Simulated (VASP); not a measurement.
A run of VASP 6.6.1 is set up as follows.

The input INCAR:

```
PREC = Accurate
ENCUT = 400
EDIFF = 1E-6
ISMEAR = -1
SIGMA = 0.01
LREAL = Auto
LASPH = True
NELM = 120
ALGO = Normal
ISIF = 2
LWAVE = False
LCHARG = False
GGA = PE
NBANDS = 166
NELECT = 290.0
GGA_COMPAT = False
```

File KPOINTS:

```
Automatic mesh
0
Gamma
  2 2 2
  0.5 0.5 0.5
```

Contents of POSCAR:

```
Ga16P16H
1.0
   -5.4516250000      5.4516250000     -5.4516250000
    5.4516250000      5.4516250000      5.4516250000
    5.4516250000     -5.4516250000     -5.4516250000
Ga P H
16 16 1
Direct
    0.0014433400      0.0013268200      0.0013677000
   -0.0027264100      0.2479803000      0.7455377500
    0.0001896300      0.5006821900      0.5006599400
    0.0043274800      0.7514432100      0.2491035200
    0.2480003200     -0.0028924000      0.7455045900
    0.2583906000      0.2582942600      0.5079051200
    0.2557908900      0.5007038900      0.2488948600
    0.2501494700      0.7536945200     -0.0015295400
    0.5008062300      0.0000832500      0.5006124300
    0.5008260400      0.2559609400      0.2489334100
    0.5008165800      0.5006862400      0.0528953500
    0.5008040000      0.7431852800      0.7502195100
    0.7514064400      0.0042337600      0.2490656200
    0.7537490000      0.2500125500     -0.0015787000
    0.7432114700      0.5006753000      0.7502465400
    0.7461542900      0.7460748300      0.4943140300
   -0.0001203900     -0.0001890400      0.7500521900
    0.0020240800      0.2514261400      0.4987961800
    0.0019872500      0.5007674800      0.2510047500
   -0.0004834500      0.7501926500     -0.0024164400
    0.2515589200      0.0019487200      0.4988199200
    0.2500028800      0.2499541000      0.2519572500
    0.2391232700      0.5008025300     -0.0054818400
    0.2512877800      0.7499162500      0.7480783000
    0.5008086700      0.0020593800      0.2509957600
    0.5008622300      0.2389475900     -0.0055570600
    0.5008247000      0.5007966200      0.7686606200
    0.5008611000      0.7514858400      0.5026066900
    0.7503115700     -0.0005659600     -0.0024093000
    0.7500387100      0.2511732100      0.7480685700
    0.7516512200      0.5008472300      0.5027335400
    0.7624944500      0.7624478800      0.2563469800
    0.5005974700      0.5002979900      0.2387593000
```

Potentials or basis: VASP PAW PBE potentials, release 64 (Ga_d, P, H).

Run with:

```bash
$ cat potpaw_PBE.64/Ga_d/POTCAR potpaw_PBE.64/P/POTCAR potpaw_PBE.64/H/POTCAR > POTCAR
$ mpirun -np 1 vasp_std > vasp.out
```

(1) Predict the largest force.

Results:

(1) 0.072 eV/Å.

Caveat: the cell carries a net charge on a neutralising background, which shifts energy and pressure.

Run time: the PBE single point behind this (33 atoms in its input) took 22 min of wall time on one MPI rank of Intel Xeon 8259CL. The host was shared with other jobs.
